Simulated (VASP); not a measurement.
# SrBeTe5 (P4/mmm) in VASP: single point with r2SCAN

Aim: the single point of SrBeTe5 with r2SCAN.

All numbers are computed with VASP 6.6.1; they aren't measurements. Logs are shortened: lines on timing, memory, paths and dates and some standing lists are left out, and cuts for length are marked.

**1. The cell of the first run**

The structure is tetragonal, space group P4/mmm (No. 123). The conventional cell has a = 4.887 Å, b = 4.887 Å, c = 9.062 Å, α = 90.00°, β = 90.00°, γ = 90.00°. Sr (site symmetry 4/mmm) has 12 Te at 3.46 to 3.97 Å and 2 Be at 4.53 Å within 4.6 Å. Be (site symmetry 4/mmm) has 8 Te at 2.82 Å within 3.7 Å. Te (site symmetry 4/mmm) has 4 Sr at 3.46 Å and 8 Te at 3.97 Å within 4.5 Å. Te (site symmetry 2mm) has 5 Te at 2.80 to 3.46 Å and 2 Be at 2.82 Å within 3.7 Å.

**2. Single point, r2SCAN**

Contents of POSCAR:

```
SrBeTe5
1.0
    4.8871388753      0.0000000000      0.0000000000
    0.0000000000      4.8871388753      0.0000000000
    0.0000000000      0.0000000000      9.0618983206
Sr Be Te
1 1 5
Direct
    0.0000000000      0.0000000000      0.0000000000
    0.0000000000      0.0000000000      0.5000000000
    0.5000000000      0.5000000000      0.0000000000
    0.5000000000      0.0000000000      0.6545891213
    0.0000000000      0.5000000000      0.6545891213
    0.5000000000      0.0000000000      0.3454108787
    0.0000000000      0.5000000000      0.3454108787
```

Contents of INCAR.step1:

```
ALGO = Normal
EDIFF = 1E-5
ENCUT = 660
GGA = PE
GGA_COMPAT = False
ISMEAR = 0
LASPH = True
LCHARG = False
LREAL = False
LWAVE = True
NBANDS = 30
NELM = 120
PREC = Accurate
SIGMA = 0.1
```

Contents of INCAR.step2:

```
ALGO = Normal
EDIFF = 1E-6
ENCUT = 660
GGA_COMPAT = False
ISIF = 2
ISMEAR = 0
ISTART = 1
LASPH = True
LCHARG = False
LMIXTAU = True
LREAL = False
LWAVE = False
METAGGA = R2SCAN
NBANDS = 30
NELM = 120
PREC = Accurate
SIGMA = 0.1
```

Contents of KPOINTS:

```
k-points
0
Gamma
  8 8 4
```

Potentials or basis: VASP PAW PBE potentials, release 64 (Sr_sv, Be, Te).

Run with:

```
> cat potpaw_PBE.64/Sr_sv/POTCAR potpaw_PBE.64/Be/POTCAR potpaw_PBE.64/Te/POTCAR > POTCAR
> cp INCAR.step1 INCAR
> mpirun -np 1 vasp_std > vasp.out
> cp INCAR.step2 INCAR
> mpirun -np 1 vasp_std > vasp.out
```

OUTCAR:

```text
EDIFF = 1E-6
   ENCUT = 660
   ISIF = 2
   ISMEAR = 0
   ISTART = 1
   LASPH = True
   LREAL = False
   METAGGA = R2SCAN
   NELM = 120
   PREC = Accurate

 ion  position               nearest neighbor table
   1  0.000  0.000  0.000-   3 3.46   3 3.46   3 3.46   3 3.46   7 3.97   4 3.97   5 3.97   7 3.97
                             5 3.97   4 3.97   6 3.97   6 3.97
   2  0.000  0.000  0.500-   4 2.82   5 2.82   6 2.82   7 2.82   5 2.82   7 2.82   4 2.82   6 2.82

   3  0.500  0.500  0.000-   1 3.46   1 3.46   1 3.46   1 3.46
   4  0.500  0.000  0.655-   6 2.80   2 2.82   2 2.82   5 3.46   5 3.46   5 3.46   5 3.46   1 3.97
                             1 3.97
   5  0.000  0.500  0.655-   7 2.80   2 2.82   2 2.82   4 3.46   4 3.46   4 3.46   4 3.46   1 3.97
                             1 3.97
   6  0.500  0.000  0.345-   4 2.80   2 2.82   2 2.82   7 3.46   7 3.46   7 3.46   7 3.46   1 3.97
                             1 3.97
   7  0.000  0.500  0.345-   5 2.80   2 2.82   2 2.82   6 3.46   6 3.46   6 3.46   6 3.46   1 3.97
                             1 3.97

  LATTYP: Found a simple tetragonal cell.
 ALAT       =     4.8871388753
 C/A-ratio  =     1.8542338476

  Lattice vectors:

 A1 = (   4.8871388753,   0.0000000000,   0.0000000000)
 A2 = (   0.0000000000,   4.8871388753,   0.0000000000)
 A3 = (   0.0000000000,   0.0000000000,   9.0618983206)

Analysis of symmetry for initial positions (statically):
=====================================================================
 Subroutine PRICEL returns:
 Original cell was already a primitive cell.

 Routine SETGRP: Setting up the symmetry group for a
 simple tetragonal supercell.

 Subroutine GETGRP returns: Found 16 space group operations
 (whereof 16 operations were pure point group operations)
 out of a pool of 16 trial point group operations.

The static configuration has the point symmetry D_4h.

Analysis of symmetry for dynamics (positions and initial velocities):
=====================================================================
 Subroutine PRICEL returns:
 Original cell was already a primitive cell.

 Routine SETGRP: Setting up the symmetry group for a
 simple tetragonal supercell.

 Subroutine GETGRP returns: Found 16 space group operations
 (whereof 16 operations were pure point group operations)
 out of a pool of 16 trial point group operations.

The dynamic configuration has the point symmetry D_4h.

 Subroutine INISYM returns: Found 16 space group operations
 (whereof 16 operations are pure point group operations),
 and found     1 'primitive' translations

----------------------------------------------------------------------------------------

                                     Primitive cell

  volume of cell :     216.4355

  direct lattice vectors                    reciprocal lattice vectors
     4.887138875  0.000000000  0.000000000     0.204618699  0.000000000  0.000000000
     0.000000000  4.887138875  0.000000000     0.000000000  0.204618699  0.000000000
     0.000000000  0.000000000  9.061898321     0.000000000  0.000000000  0.110352154

  length of vectors
     4.887138875  4.887138875  9.061898321     0.204618699  0.204618699  0.110352154

  position of ions in fractional coordinates (direct lattice)
     0.000000000  0.000000000  0.000000000
     0.000000000  0.000000000  0.500000000
     0.500000000  0.500000000  0.000000000
     0.500000000  0.000000000  0.654589121
     0.000000000  0.500000000  0.654589121
     0.500000000  0.000000000  0.345410879
     0.000000000  0.500000000  0.345410879

  ion indices of the primitive-cell ions
   primitive index   ion index
                 1           1
                 2           2
                 3           3
                 4           4
                 5           5
                 6           6
                 7           7

----------------------------------------------------------------------------------------

 KPOINTS: k-points

Automatic generation of k-mesh.
 Grid dimensions read from file:
 generate k-points for:    8    8    4

 Generating k-lattice:

  Cartesian coordinates                     Fractional coordinates (reciprocal lattice)
     0.025577337  0.000000000  0.000000000     0.125000000  0.000000000  0.000000000
     0.000000000  0.025577337  0.000000000     0.000000000  0.125000000  0.000000000
     0.000000000  0.000000000  0.027588039     0.000000000  0.000000000  0.250000000

  Length of vectors
     0.025577337  0.025577337  0.027588039

  Shift w.r.t. Gamma in fractional coordinates (k-lattice)
     0.000000000  0.000000000  0.000000000

 Subroutine IBZKPT returns following result:
 ===========================================

 Found     45 irreducible k-points:

 Following reciprocal coordinates:
            Coordinates               Weight
  0.000000  0.000000  0.000000      1.000000
  0.125000  0.000000  0.000000      4.000000
  0.250000  0.000000  0.000000      4.000000
  0.375000  0.000000  0.000000      4.000000
  0.500000  0.000000  0.000000      2.000000
  0.125000  0.125000  0.000000      4.000000
[... 16 lines left out ...]
  0.375000  0.125000  0.250000     16.000000
  0.500000  0.125000  0.250000      8.000000
 [... further k-points ...]
   k-points           NKPTS =     45   k-points in BZ     NKDIM =     45   number of bands    NBANDS=     30
   number of dos      NEDOS =    301   number of ions     NIONS =      7
   total plane-waves  NPLWV = 141120
   dimension x,y,z NGX =    42 NGY =   42 NGZ =   80
   dimension x,y,z NGXF=    84 NGYF=   84 NGZF=  160
   ions per type =               1   1   5
   NGX,Y,Z   is equivalent  to a cutoff of  14.29, 14.29, 14.68 a.u.
   NGXF,Y,Z  is equivalent  to a cutoff of  28.57, 28.57, 29.35 a.u.
 SYSTEM =  unknown system
   PREC   = accura    normal or accurate (medium, high low for compatibility)
   ISTART =      1    job   : 0-new  1-cont  2-samecut
   ICHARG =      0    charge: 1-file 2-atom 10-const
   ISPIN  =      1    spin polarized calculation?
   LNONCOLLINEAR =      F non collinear calculations
   LSORBIT =      F    spin-orbit coupling
   LASPH  =      T    aspherical Exc in radial PAW
   ENCUT  =  660.0 eV  48.51 Ry    6.96 a.u.  10.24 10.24 18.98*2*pi/ulx,y,z
   NELM   =    120;   NELMIN=  2; NELMDL=  0     # of ELM steps
   EDIFF  = 0.1E-05   stopping-criterion for ELM
   LREAL  =      F    real-space projection
   EDIFFG = 0.1E-04   stopping-criterion for IOM
   NSW    =      0    number of steps for IOM
   IBRION =     -1    ionic relax: 0-MD 1-quasi-New 2-CG
   NFREE  =      0    steps in history (QN), initial steepest desc. (CG)
   ISIF   =      2    stress and relaxation
   ISYM   =      2    0-nonsym 1-usesym 2-fastsym
   POTIM  = 0.5000    time-step for ionic-motion
   TEBEG  =    0.0;   TEEND  =   0.0 temperature during run
   PSTRESS=    0.0 pullay stress
   NELECT =      42.0000    total number of electrons
   NUPDOWN=      -1.0000    fix difference up-down
   EMIN   =  10.00;   EMAX   =-10.00  energy-range for DOS
   EFERMI =   0.00;   METHOD = LEGACY
   ISMEAR =     0;   SIGMA  =   0.10  broadening in eV -4-tet -1-fermi 0-gaus
   EFERMI_NEDOS =   21; number of points for ismear=-14 and -15
   IALGO  =     38    algorithm
   IMIX   =      4    mixing-type and parameters
     AMIX     =   0.40;   BMIX     =  1.00
     AMIX_MAG =   1.60;   BMIX_MAG =  1.00
  volume/ion in A,a.u.               =      30.92       208.65
  Fermi-wavevector in a.u.,A,eV,Ry     =   0.947796  1.791076 12.222360  0.898318
  Thomas-Fermi vector in A             =   2.075924
   LORBIT       =      0    0 simple, 1 ext, 2 COOP (PROOUT), +10 PAW based schemes
   METAGGA = R2SCAN    functional components
   LHFCALC =     F    Hartree Fock is set to
   AEXX    =    0.0000 exact exchange contribution
   IVDW    =     0    specifies the selected vdW correction
   LEPSILON=     F    determine dielectric tensor
   LRPA    =     F    only Hartree local field effects (RPA)
 non-spin polarized calculation
 Gauss-broadening in eV      SIGMA  =   0.10
  energy-cutoff  :      660.00
  volume of cell :      216.44
 maximum number of plane-waves:      8416
 NGX is ok and might be reduce to    42
   NGX = 21   NGY = 21   NGZ = 37

 number of electron      41.9999999 magnetization

 Free energy of the ion-electron system (eV)
  ---------------------------------------------------
  ext. energy  EPLUGINS =         0.00000000
  ---------------------------------------------------
  free energy    TOTEN  =      -147.49575260 eV

  energy without entropy =     -147.48019241  energy(sigma->0) =     -147.48797250

 E-fermi :   5.6645     XC(G=0):  -9.4712

 val. band max:        5.6513591130   @ k =   0.2500   0.0000   0.0000
 cond. band min:       5.6801922003   @ k =   0.3750   0.0000   0.5000
 fundamental gap:      0.0288330873
 Fermi energy:         5.6645464302

 k-point     1 :       0.0000    0.0000    0.0000
  band No.  band energies     occupation
      1     -32.4434      2.00000
      2     -13.8993      2.00000
      3     -13.7261      2.00000
      4     -13.7261      2.00000
      5      -8.6789      2.00000
      6      -6.4943      2.00000
[... 22 lines left out ...]
     29       8.6665      0.00000
     30       9.0358      0.00000

 k-point     2 :       0.1250    0.0000    0.0000
  band No.  band energies     occupation
      1     -32.4433      2.00000
      2     -13.8988      2.00000
      3     -13.7318      2.00000
      4     -13.7252      2.00000
      5      -8.6064      2.00000
      6      -6.4201      2.00000
[... 22 lines left out ...]
     29       8.8257      0.00000
     30       8.8293      0.00000

 k-point     3 :       0.2500    0.0000    0.0000
  band No.  band energies     occupation
      1     -32.4431      2.00000
      2     -13.8975      2.00000
      3     -13.7454      2.00000
      4     -13.7230      2.00000
      5      -8.3930      2.00000
      6      -6.6401      2.00000
[... 682 lines left out ...]
     29       9.7398      0.00000
     30       9.9597      0.00000

 k-point    24 :       0.5000    0.1250    0.2500
  band No.  band energies     occupation
      1     -32.4426      2.00000
      2     -13.8952      2.00000
      3     -13.7626      2.00000
      4     -13.7245      2.00000
      5      -7.6218      2.00000
      6      -7.5352      2.00000
[... 22 lines left out ...]
     29       9.7290      0.00000
     30       9.9527      0.00000

 [... further k-points ...]

------------------------ aborting loop because EDIFF is reached ----------------------------------------

  FORCE on cell =-STRESS in cart. coord.  units (eV):
  Direction    XX          YY          ZZ          XY          YZ          ZX
  --------------------------------------------------------------------------------------
  -------------------------------------------------------------------------------------
  Total        0.1650148      0.1650148     -0.9315515      0.0000000      0.0000000      0.0000000
  in kB        1.2215322      1.2215322     -6.8958676      0.0000000      0.0000000      0.0000000
  external PRESSURE =      -1.4842677 kB  Pullay stress =       0.0000000 kB

 VOLUME and BASIS-vectors are now :
 -----------------------------------------------------------------------------
  energy-cutoff  :      660.00
  volume of cell :      216.44
      direct lattice vectors                 reciprocal lattice vectors
     4.887138875  0.000000000  0.000000000     0.204618699  0.000000000  0.000000000
     0.000000000  4.887138875  0.000000000     0.000000000  0.204618699  0.000000000
     0.000000000  0.000000000  9.061898321     0.000000000  0.000000000  0.110352154

 POSITION                                       TOTAL-FORCE (eV/Angst)
 -----------------------------------------------------------------------------------
      0.00000      0.00000      0.00000         0.000000     -0.000000      0.000000
      0.00000      0.00000      4.53095         0.000000     -0.000000      0.000000
      2.44357      2.44357      0.00000         0.000000     -0.000000      0.000000
      2.44357      0.00000      5.93182         0.000000     -0.000000     -0.223222
      0.00000      2.44357      5.93182         0.000000      0.000000     -0.223222
      2.44357      0.00000      3.13008        -0.000000      0.000000      0.223222
      0.00000      2.44357      3.13008        -0.000000      0.000000      0.223222
 -----------------------------------------------------------------------------------
    total drift:                               -0.000000     -0.000000      0.000000

  FREE ENERGIE OF THE ION-ELECTRON SYSTEM (eV)
  ---------------------------------------------------
  free  energy   TOTEN  =      -147.4957525953 eV

  energy  without entropy=     -147.4801924137  energy(sigma->0) =     -147.48797250
```

Wall time 48 min (1 thread of Intel Xeon 8259CL, shared host); peak memory 0.67 GiB.

What came out:

```yaml
Free_energy: -147.4958 eV
Pressure: -0.1 GPa
Largest_force: 0.223 eV/Å
Band_gap_on_the_k_mesh: zero (bands 21 and 22 overlap by 2.13 eV)
```

Forces in eV/Å, atoms in the order of the input:
```
Sr   0.000  0.000  0.000
Be   0.000  0.000  0.000
Te   0.000  0.000  0.000
Te   0.000  0.000 -0.223
Te   0.000  0.000 -0.223
Te   0.000  0.000  0.223
Te   0.000  0.000  0.223
```

Caveat: the PAW data sets were made with another functional, which shifts forces and pressure a little; spin-orbit coupling is left out, which moves the levels of the heavy elements.
